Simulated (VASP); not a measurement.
# W3O (Cccm) in VASP: single point with PBEsol

Aim: the single point of W3O with PBEsol.

Program: VASP 6.6.1. These are calculated values, not measurements. Logs are shortened: lines on timing, memory, paths and dates and some standing lists are left out, and cuts for length are marked.

### Step 1. The cell of the first run

Symmetry: Cccm, No. 66, orthorhombic system. Conventional cell: a = 6.781 Å, b = 6.884 Å, c = 4.831 Å, α = 90.00°, β = 90.00°, γ = 90.00°. W (site symmetry m) has 10 W at 2.42 to 2.97 Å and 4 O at 2.68 to 2.72 Å within 3.2 Å. W (site symmetry 222) has 10 W at 2.42 to 2.97 Å and 4 O at 2.70 Å within 3.2 Å. Within 3.5 Å of O (site symmetry 2/m) lie 12 W at 2.68 to 2.72 Å.

### Step 2. Single point, PBEsol (strain +0.0150 x Voigt [0, 0, 0, 0, 0, 1])

INCAR reads:

```
ALGO = Normal
EDIFF = 1E-6
ENCUT = 520
GGA = PS
ISIF = 2
ISMEAR = 0
LASPH = T
LCHARG = T
LELF = T
LREAL = F
LVHAR = T
LWAVE = F
NBANDS = 58
NELM = 80
PREC = Accurate
SIGMA = 0.15
```

KPOINTS reads:

```
k-points
0
Gamma
  8 8 8
```

POSCAR reads:

```
W3O
1.0
    4.8313496810      0.0362351226      0.0000000000
    0.0362351226      4.8313496810      0.0000000000
    0.0000000000      0.0000000000      4.8313496810
W O
6 2
Direct
    0.5000000000      0.7500000000      0.0000000000
    0.0000000000      0.5000000000      0.7500000000
    0.2500000000      0.0000000000      0.5000000000
    0.5000000000      0.2500000000      0.0000000000
    0.0000000000      0.5000000000      0.2500000000
    0.7500000000      0.0000000000      0.5000000000
    0.5000000000      0.5000000000      0.5000000000
    0.0000000000      0.0000000000      0.0000000000
```

Potentials or basis: VASP PAW PBE potentials, release 64 (W_sv, O).

On the command line:

```console
$ cat potpaw_PBE.64/W_sv/POTCAR potpaw_PBE.64/O/POTCAR > POTCAR
$ mpirun -np 1 vasp_std > vasp.out
```

OUTCAR:

```text
EDIFF = 1E-6
   ENCUT = 520
   GGA = PS
   ISIF = 2
   ISMEAR = 0
   LASPH = T
   LREAL = F
   NELM = 80
   PREC = Accurate

 ion  position               nearest neighbor table
   1  0.500  0.750  0.000-   4 2.42   4 2.42   8 2.68   7 2.70   7 2.70   8 2.72   5 2.94   2 2.94
                             3 2.95   3 2.95   6 2.97   6 2.97   5 2.97   2 2.97
   2  0.000  0.500  0.750-   5 2.42   5 2.42   8 2.70   7 2.70   8 2.70   7 2.70   3 2.94   6 2.94
                             1 2.94   4 2.94   3 2.97   1 2.97   4 2.97   6 2.97
   3  0.250  0.000  0.500-   6 2.42   6 2.42   7 2.68   8 2.70   8 2.70   7 2.72   2 2.94   5 2.94
                             1 2.95   1 2.95   4 2.97   4 2.97   2 2.97   5 2.97
   4  0.500  0.250  0.000-   1 2.42   1 2.42   8 2.68   7 2.70   7 2.70   8 2.72   5 2.94   2 2.94
                             6 2.95   6 2.95   3 2.97   3 2.97   2 2.97   5 2.97
   5  0.000  0.500  0.250-   2 2.42   2 2.42   8 2.70   7 2.70   8 2.70   7 2.70   3 2.94   6 2.94
                             1 2.94   4 2.94   1 2.97   3 2.97   4 2.97   6 2.97
   6  0.750  0.000  0.500-   3 2.42   3 2.42   7 2.68   8 2.70   8 2.70   7 2.72   2 2.94   5 2.94
                             4 2.95   4 2.95   1 2.97   1 2.97   5 2.97   2 2.97
   7  0.500  0.500  0.500-   3 2.68   6 2.68   4 2.70   1 2.70   4 2.70   1 2.70   5 2.70   2 2.70
                             2 2.70   5 2.70   3 2.72   6 2.72
   8  0.000  0.000  0.000-   1 2.68   4 2.68   6 2.70   3 2.70   6 2.70   3 2.70   2 2.70   2 2.70
                             5 2.70   5 2.70   1 2.72   4 2.72

  LATTYP: Found a base centered orthorhombic cell.
 ALAT       =     6.7813160416
 B/A-ratio  =     1.0151133501
 C/A-ratio  =     0.7124501574

  Lattice vectors:

 A1 = (  -0.0362351226,  -4.8313496810,   0.0000000000)
 A2 = (   4.8313496810,   0.0362351226,   0.0000000000)
 A3 = (   0.0000000000,   0.0000000000,   4.8313496810)

Analysis of symmetry for initial positions (statically):
=====================================================================
 Subroutine PRICEL returns:
 Original cell was already a primitive cell.

 Routine SETGRP: Setting up the symmetry group for a
 base centered orthorhombic supercell.

 Subroutine GETGRP returns: Found  8 space group operations
 (whereof  4 operations were pure point group operations)
 out of a pool of  8 trial point group operations.

The static configuration has the point symmetry C_2h.
 The point group associated with its full space group is D_2h.

Analysis of symmetry for dynamics (positions and initial velocities):
=====================================================================
 Subroutine PRICEL returns:
 Original cell was already a primitive cell.

 Routine SETGRP: Setting up the symmetry group for a
 base centered orthorhombic supercell.

 Subroutine GETGRP returns: Found  8 space group operations
 (whereof  4 operations were pure point group operations)
 out of a pool of  8 trial point group operations.

The dynamic configuration has the point symmetry C_2h.
 The point group associated with its full space group is D_2h.

 Subroutine INISYM returns: Found  8 space group operations
 (whereof  4 operations are pure point group operations),
 and found     1 'primitive' translations

----------------------------------------------------------------------------------------

                                     Primitive cell

  volume of cell :     112.7667

  direct lattice vectors                    reciprocal lattice vectors
     4.831349681  0.036235123  0.000000000     0.206993143 -0.001552449  0.000000000
     0.036235123  4.831349681  0.000000000    -0.001552449  0.206993143  0.000000000
     0.000000000  0.000000000  4.831349681     0.000000000  0.000000000  0.206981499

  length of vectors
     4.831485561  4.831485561  4.831349681     0.206998964  0.206998964  0.206981499

  position of ions in fractional coordinates (direct lattice)
     0.500000000  0.750000000  0.000000000
     0.000000000  0.500000000  0.750000000
     0.250000000  0.000000000  0.500000000
     0.500000000  0.250000000  0.000000000
     0.000000000  0.500000000  0.250000000
     0.750000000  0.000000000  0.500000000
     0.500000000  0.500000000  0.500000000
     0.000000000  0.000000000  0.000000000

  ion indices of the primitive-cell ions
   primitive index   ion index
                 1           1
                 2           2
                 3           3
                 4           4
                 5           5
                 6           6
                 7           7
                 8           8

----------------------------------------------------------------------------------------

 KPOINTS: k-points

Automatic generation of k-mesh.
 Grid dimensions read from file:
 generate k-points for:    8    8    8

 Generating k-lattice:

  Cartesian coordinates                     Fractional coordinates (reciprocal lattice)
     0.025874143 -0.000194056  0.000000000     0.125000000  0.000000000  0.000000000
    -0.000194056  0.025874143  0.000000000     0.000000000  0.125000000  0.000000000
     0.000000000  0.000000000  0.025872687     0.000000000  0.000000000  0.125000000

  Length of vectors
     0.025874871  0.025874871  0.025872687

  Shift w.r.t. Gamma in fractional coordinates (k-lattice)
     0.000000000  0.000000000  0.000000000

 Subroutine IBZKPT returns following result:
 ===========================================

 Found    105 irreducible k-points:

 Following reciprocal coordinates:
            Coordinates               Weight
  0.000000  0.000000  0.000000      1.000000
  0.125000  0.000000  0.000000      4.000000
  0.250000  0.000000  0.000000      4.000000
  0.375000  0.000000  0.000000      4.000000
  0.500000  0.000000  0.000000      2.000000
  0.125000  0.125000  0.000000      2.000000
[... 16 lines left out ...]
  0.125000  0.000000  0.125000      8.000000
  0.250000  0.000000  0.125000      8.000000
 [... further k-points ...]
   k-points           NKPTS =    105   k-points in BZ     NKDIM =    105   number of bands    NBANDS=     58
   number of dos      NEDOS =    301   number of ions     NIONS =      8
   total plane-waves  NPLWV =  46656
   dimension x,y,z NGX =    36 NGY =   36 NGZ =   36
   dimension x,y,z NGXF=    72 NGYF=   72 NGZF=   72
   ions per type =               6   2
   NGX,Y,Z   is equivalent  to a cutoff of  12.39, 12.39, 12.39 a.u.
   NGXF,Y,Z  is equivalent  to a cutoff of  24.77, 24.77, 24.78 a.u.
 SYSTEM =  unknown system
   PREC   = accura    normal or accurate (medium, high low for compatibility)
   ISTART =      0    job   : 0-new  1-cont  2-samecut
   ICHARG =      2    charge: 1-file 2-atom 10-const
   ISPIN  =      1    spin polarized calculation?
   LNONCOLLINEAR =      F non collinear calculations
   LSORBIT =      F    spin-orbit coupling
   LASPH  =      T    aspherical Exc in radial PAW
   ENCUT  =  520.0 eV  38.22 Ry    6.18 a.u.   8.98  8.98  8.98*2*pi/ulx,y,z
   NELM   =     80;   NELMIN=  2; NELMDL= -5     # of ELM steps
   EDIFF  = 0.1E-05   stopping-criterion for ELM
   LREAL  =      F    real-space projection
   EDIFFG = 0.1E-04   stopping-criterion for IOM
   NSW    =      0    number of steps for IOM
   IBRION =     -1    ionic relax: 0-MD 1-quasi-New 2-CG
   NFREE  =      0    steps in history (QN), initial steepest desc. (CG)
   ISIF   =      2    stress and relaxation
   ISYM   =      2    0-nonsym 1-usesym 2-fastsym
   POTIM  = 0.5000    time-step for ionic-motion
   TEBEG  =    0.0;   TEEND  =   0.0 temperature during run
   PSTRESS=    0.0 pullay stress
   NELECT =      96.0000    total number of electrons
   NUPDOWN=      -1.0000    fix difference up-down
   EMIN   =  10.00;   EMAX   =-10.00  energy-range for DOS
   EFERMI =   0.00;   METHOD = LEGACY
   ISMEAR =     0;   SIGMA  =   0.15  broadening in eV -4-tet -1-fermi 0-gaus
   EFERMI_NEDOS =   21; number of points for ismear=-14 and -15
   IALGO  =     38    algorithm
   IMIX   =      4    mixing-type and parameters
     AMIX     =   0.40;   BMIX     =  1.00
     AMIX_MAG =   1.60;   BMIX_MAG =  1.00
  volume/ion in A,a.u.               =      14.10        95.12
  Fermi-wavevector in a.u.,A,eV,Ry     =   1.551571  2.932044 32.754281  2.407372
  Thomas-Fermi vector in A             =   2.656071
   LORBIT       =      0    0 simple, 1 ext, 2 COOP (PROOUT), +10 PAW based schemes
   GGA     = PS    functional components
   LHFCALC =     F    Hartree Fock is set to
   AEXX    =    0.0000 exact exchange contribution
   IVDW    =     0    specifies the selected vdW correction
   LEPSILON=     F    determine dielectric tensor
   LRPA    =     F    only Hartree local field effects (RPA)
 non-spin polarized calculation
 Gauss-broadening in eV      SIGMA  =   0.15
  energy-cutoff  :      520.00
  volume of cell :      112.77
 maximum number of plane-waves:      3064
   NGX = 17   NGY = 17   NGZ = 17

 number of electron      95.9999961 magnetization

 Free energy of the ion-electron system (eV)
  ---------------------------------------------------
  ext. energy  EPLUGINS =         0.00000000
  ---------------------------------------------------
  free energy    TOTEN  =       -86.55537867 eV

  energy without entropy =      -86.47852422  energy(sigma->0) =      -86.51695144

 E-fermi :  10.0911     XC(G=0): -13.4052

 val. band max:       10.0906582745   @ k =   0.1250   0.0000   0.1250
 cond. band min:      10.1011957675   @ k =   0.3750   0.2500   0.0000
 fundamental gap:      0.0105374930
 Fermi energy:        10.0911055218

 k-point     1 :       0.0000    0.0000    0.0000
  band No.  band energies     occupation
      1     -64.1019      2.00000
      2     -64.0358      2.00000
      3     -64.0357      2.00000
      4     -63.8006      2.00000
      5     -63.8000      2.00000
      6     -63.7991      2.00000
[... 1453 lines left out ...]
     57      13.0427      0.00000
     58      13.5749      0.00000

 [... further k-points ...]

------------------------ aborting loop because EDIFF is reached ----------------------------------------

  FORCE on cell =-STRESS in cart. coord.  units (eV):
  Direction    XX          YY          ZZ          XY          YZ          ZX
  --------------------------------------------------------------------------------------
  -------------------------------------------------------------------------------------
  Total        0.7313428      0.7313428      0.6953529     -0.1316801      0.0000000      0.0000000
  in kB       10.3908385     10.3908385      9.8794976     -1.8708960      0.0000000      0.0000000
  external PRESSURE =      10.2203915 kB  Pullay stress =       0.0000000 kB

 VOLUME and BASIS-vectors are now :
 -----------------------------------------------------------------------------
  energy-cutoff  :      520.00
  volume of cell :      112.77
      direct lattice vectors                 reciprocal lattice vectors
     4.831349681  0.036235123  0.000000000     0.206993143 -0.001552449  0.000000000
     0.036235123  4.831349681  0.000000000    -0.001552449  0.206993143  0.000000000
     0.000000000  0.000000000  4.831349681     0.000000000  0.000000000  0.206981499

 POSITION                                       TOTAL-FORCE (eV/Angst)
 -----------------------------------------------------------------------------------
      2.44285      3.64163      0.00000        -0.124182      0.002267     -0.000000
      0.01812      2.41567      3.62351        -0.000000     -0.000000      0.000000
      1.20784      0.00906      2.41567         0.002267     -0.124182      0.000000
      2.42473      1.22595      0.00000         0.124182     -0.002267      0.000000
      0.01812      2.41567      1.20784        -0.000000      0.000000      0.000000
      3.62351      0.02718      2.41567        -0.002267      0.124182     -0.000000
      2.43379      2.43379      2.41567        -0.000000      0.000000      0.000000
      0.00000      0.00000      0.00000        -0.000000      0.000000      0.000000
 -----------------------------------------------------------------------------------
    total drift:                                0.000000      0.000000     -0.000000

  FREE ENERGIE OF THE ION-ELECTRON SYSTEM (eV)
  ---------------------------------------------------
  free  energy   TOTEN  =       -86.5553786653 eV

  energy  without entropy=      -86.4785242206  energy(sigma->0) =      -86.51695144
```

It took 9.8 min on 1 thread of AMD EPYC 7R13, shared host; peak memory 0.55 GiB.

Results:

```yaml
Free_energy: -86.5554 eV
Pressure: 1.0 GPa
Largest_force: 0.124 eV/Å
Band_gap_on_the_k_mesh: zero (bands 48 and 49 overlap by 0.95 eV)
```

Forces in eV/Å, atoms in the order of the input:
```
W   -0.124  0.002  0.000
W    0.000  0.000  0.000
W    0.002 -0.124  0.000
W    0.124 -0.002  0.000
W    0.000  0.000  0.000
W   -0.002  0.124  0.000
O    0.000  0.000  0.000
O    0.000  0.000  0.000
```

Stress tensor (GPa, compression positive):
```
 1.04 -0.19  0.00
-0.19  1.04  0.00
 0.00  0.00  0.99
```

Caveat: the cell differs from its parent crystal (strain +0.0150 x Voigt [0, 0, 0, 0, 0, 1]); the PAW data sets were made with another functional, which shifts forces and pressure a little; spin-orbit coupling is left out, which moves the levels of the heavy elements.
